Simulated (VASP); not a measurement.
# WS2 in VASP: single point with LDA

Aim: the single point of WS2 with LDA.

Program: VASP 6.6.1. These are calculated values, not measurements. Logs are shortened: lines on timing, memory, paths and dates and some standing lists are left out, and cuts for length are marked.

## Step 1: The cell of the first run

The cell holds a sheet with vacuum, 3 atoms: a = 3.126 Å, b = 3.126 Å, c = 30.080 Å, α = 90.00°, β = 90.00°, γ = 120.00°.

## Step 2: Single point, LDA

The input, INCAR:

```
  PREC = Accurate
  ENCUT = 400
  EDIFF = 1E-6
  ISMEAR = 0
  SIGMA = 0.03
  LREAL = F
  LASPH = T
  NELM = 120
  ALGO = Normal
  ISIF = 2
  LWAVE = F
  LCHARG = F
  LDIPOL = T
  IDIPOL = 3
  DIPOL = 0.5 0.5 0.285
  NBANDS = 20
  GGA_COMPAT = F
  NELMDL = -8
```

The input, KPOINTS:

```
Automatic mesh
0
Gamma
  12 12 1
```

The input, POSCAR:

```
WS2
1.0
    3.1258065234      0.0000000000      0.0000000000
   -1.5629032617      2.7070278566      0.0000000000
    0.0000000000      0.0000000000     30.0800000023
S W
2 1
Direct
    0.6666666667      0.3333333333      0.2330324787
    0.6666666667      0.3333333333      0.3367813511
    0.3333333333      0.6666666667      0.2849069149
```

Potentials or basis: VASP PAW LDA potentials, release 64 (S, W_sv).

On the command line:

```bash
cat potpaw_LDA.64/S/POTCAR potpaw_LDA.64/W_sv/POTCAR > POTCAR
mpirun -np 1 vasp_std > vasp.out
```

OUTCAR:

```text
PREC = Accurate
   ENCUT = 400
   EDIFF = 1E-6
   ISMEAR = 0
   LREAL = F
   LASPH = T
   NELM = 120
   ISIF = 2
   NELMDL = -8

 ion  position               nearest neighbor table
   1  0.667  0.333  0.233-   3 2.39   3 2.39   3 2.39
   2  0.667  0.333  0.337-   3 2.39   3 2.39   3 2.39
   3  0.333  0.667  0.285-   1 2.39   2 2.39   1 2.39   2 2.39   1 2.39   2 2.39

  LATTYP: Found a hexagonal cell.
 ALAT       =     3.1258065234
 C/A-ratio  =     9.6231163948

  Lattice vectors:

 A1 = (   3.1258065234,   0.0000000000,   0.0000000000)
 A2 = (  -1.5629032617,   2.7070278566,   0.0000000000)
 A3 = (   0.0000000000,   0.0000000000,  30.0800000023)

Analysis of symmetry for initial positions (statically):
=====================================================================
 Subroutine PRICEL returns:
 Original cell was already a primitive cell.

 Routine SETGRP: Setting up the symmetry group for a
 hexagonal supercell.

 Subroutine GETGRP returns: Found 12 space group operations
 (whereof  6 operations were pure point group operations)
 out of a pool of 24 trial point group operations.

The static configuration has the point symmetry C_3v.
 The point group associated with its full space group is D_3h.

Analysis of symmetry for dynamics (positions and initial velocities):
=====================================================================
 Subroutine PRICEL returns:
 Original cell was already a primitive cell.

 Routine SETGRP: Setting up the symmetry group for a
 hexagonal supercell.

 Subroutine GETGRP returns: Found 12 space group operations
 (whereof  6 operations were pure point group operations)
 out of a pool of 24 trial point group operations.

The dynamic configuration has the point symmetry C_3v.
 The point group associated with its full space group is D_3h.

 Subroutine INISYM returns: Found 12 space group operations
 (whereof  6 operations are pure point group operations),
 and found     1 'primitive' translations

----------------------------------------------------------------------------------------

                                     Primitive cell

  volume of cell :     254.5263

  direct lattice vectors                    reciprocal lattice vectors
     3.125806523  0.000000000  0.000000000     0.319917433  0.184704416  0.000000000
[... 85 lines left out ...]
   NSW    =      0    number of steps for IOM
   IBRION =     -1    ionic relax: 0-MD 1-quasi-New 2-CG
   NFREE  =      0    steps in history (QN), initial steepest desc. (CG)
   ISIF   =      2    stress and relaxation
   ISYM   =      2    0-nonsym 1-usesym 2-fastsym
   POTIM  = 0.5000    time-step for ionic-motion
   TEBEG  =    0.0;   TEEND  =   0.0 temperature during run
   PSTRESS=    0.0 pullay stress
   NELECT =      26.0000    total number of electrons
   NUPDOWN=      -1.0000    fix difference up-down
   EMIN   =  10.00;   EMAX   =-10.00  energy-range for DOS
   EFERMI =   0.00;   METHOD = LEGACY
   ISMEAR =     0;   SIGMA  =   0.03  broadening in eV -4-tet -1-fermi 0-gaus
   EFERMI_NEDOS =   21; number of points for ismear=-14 and -15
   IALGO  =     38    algorithm
   IMIX   =      4    mixing-type and parameters
     AMIX     =   0.40;   BMIX     =  1.00
     AMIX_MAG =   1.60;   BMIX_MAG =  1.00
  volume/ion in A,a.u.               =      84.84       572.54
  Fermi-wavevector in a.u.,A,eV,Ry     =   0.765282  1.446174  7.968349  0.585657
  Thomas-Fermi vector in A             =   1.865369
   LORBIT       =      0    0 simple, 1 ext, 2 COOP (PROOUT), +10 PAW based schemes
   GGA     = CA    functional components
   LHFCALC =     F    Hartree Fock is set to
   AEXX    =    0.0000 exact exchange contribution
   IVDW    =     0    specifies the selected vdW correction
   LEPSILON=     F    determine dielectric tensor
   LRPA    =     F    only Hartree local field effects (RPA)
 non-spin polarized calculation
 Gauss-broadening in eV      SIGMA  =   0.03
  energy-cutoff  :      400.00
  volume of cell :      254.53
 maximum number of plane-waves:      4655
   NGX = 11   NGY = 11   NGZ = 99

 dipolmoment           0.000000      0.000000     -0.000022 electrons x Angstroem

 number of electron      26.0000003 magnetization

 dipolmoment           0.000000      0.000000      0.000011 electrons x Angstroem

 Free energy of the ion-electron system (eV)
  ---------------------------------------------------
  ext. energy  EPLUGINS =         0.00000000
  ---------------------------------------------------
  free energy    TOTEN  =       -26.15117559 eV

  energy without entropy =      -26.15117559  energy(sigma->0) =      -26.15117559

 E-fermi :  -3.1277     XC(G=0):  -2.6902

 val. band max:       -3.3023334885   @ k =   0.3333   0.3333   0.0000
 cond. band min:      -1.3054245942   @ k =   0.3333   0.3333   0.0000
 fundamental gap:      1.9969088942
 Fermi energy:        -3.1276724217

 k-point     1 :       0.0000    0.0000    0.0000
  band No.  band energies     occupation
      1     -76.7456      2.00000
      2     -41.3095      2.00000
      3     -41.0861      2.00000
      4     -41.0861      2.00000
      5     -18.2041      2.00000
      6     -16.4650      2.00000
[... 426 lines left out ...]
     19       3.9635      0.00000
     20       6.0099      0.00000

------------------------ aborting loop because EDIFF is reached ----------------------------------------

 vacuum level on the upper side and lower side of the slab       (xc-potential included)        -0.007        -0.008

  FORCE on cell =-STRESS in cart. coord.  units (eV):
  Direction    XX          YY          ZZ          XY          YZ          ZX
  --------------------------------------------------------------------------------------
  -------------------------------------------------------------------------------------
  Total        0.1209869      0.1209869      0.1251101      0.0000000      0.0000000      0.0000000
  in kB        0.7615814      0.7615814      0.7875361      0.0000000      0.0000000      0.0000000
  external PRESSURE =       0.7702330 kB  Pullay stress =       0.0000000 kB

 VOLUME and BASIS-vectors are now :
 -----------------------------------------------------------------------------
  energy-cutoff  :      400.00
  volume of cell :      254.53
      direct lattice vectors                 reciprocal lattice vectors
     3.125806523  0.000000000  0.000000000     0.319917433  0.184704416  0.000000000
    -1.562903262  2.707027857  0.000000000     0.000000000  0.369408832  0.000000000
     0.000000000  0.000000000 30.080000002     0.000000000  0.000000000  0.033244681

 POSITION                                       TOTAL-FORCE (eV/Angst)
 -----------------------------------------------------------------------------------
      1.56290      0.90234      7.00962         0.000000      0.000000     -0.049017
      1.56290      0.90234     10.13038        -0.000000      0.000000      0.049017
     -0.00000      1.80469      8.57000         0.000000     -0.000000      0.000000
 -----------------------------------------------------------------------------------
    total drift:                                0.000001     -0.000000      0.000366

  FREE ENERGIE OF THE ION-ELECTRON SYSTEM (eV)
  ---------------------------------------------------
  free  energy   TOTEN  =       -26.1511755907 eV

  energy  without entropy=      -26.1511755907  energy(sigma->0) =      -26.15117559

 vacuum level on the upper side and lower side of the slab         2.625         2.625
```

OSZICAR:

```text
N       E                     dE             d eps       ncg     rms          rms(c)
DAV:   1     0.161298374549E+03    0.16130E+03   -0.11997E+04   944   0.814E+02
DAV:   2    -0.119957761143E+02   -0.17329E+03   -0.16652E+03  1060   0.209E+02
DAV:   3    -0.272552639874E+02   -0.15259E+02   -0.15172E+02  1084   0.627E+01
[... 17 lines left out ...]
DAV:  21    -0.261511604983E+02   -0.14974E-04   -0.10039E-06   820   0.429E-03    0.731E-03
DAV:  22    -0.261511657350E+02   -0.52367E-05   -0.21202E-07   776   0.174E-03    0.371E-03
DAV:  23    -0.261511719099E+02   -0.61749E-05   -0.20956E-07   664   0.184E-03    0.216E-03
DAV:  24    -0.261511750054E+02   -0.30955E-05   -0.10586E-07   700   0.123E-03    0.320E-03
DAV:  25    -0.261511755907E+02   -0.58528E-06   -0.10755E-08   580   0.568E-04
   1 F= -.26151176E+02 E0= -.26151176E+02  d E =-.447018E-18
```

Wall time 2 min (1 thread of Intel Xeon 8481C, shared host); peak memory 0.23 GiB.

Results:

| Property | Result |
| --- | --- |
| Free energy | -26.1512 eV |
| Largest force | 0.049 eV/Å |
| Band gap on the k mesh | 2.00 eV |

Forces on the atoms (eV/Å):
```
S    0.000  0.000 -0.049
S    0.000  0.000  0.049
W    0.000  0.000  0.000
```

Caveat: spin-orbit coupling is left out, which moves the levels of the heavy elements.
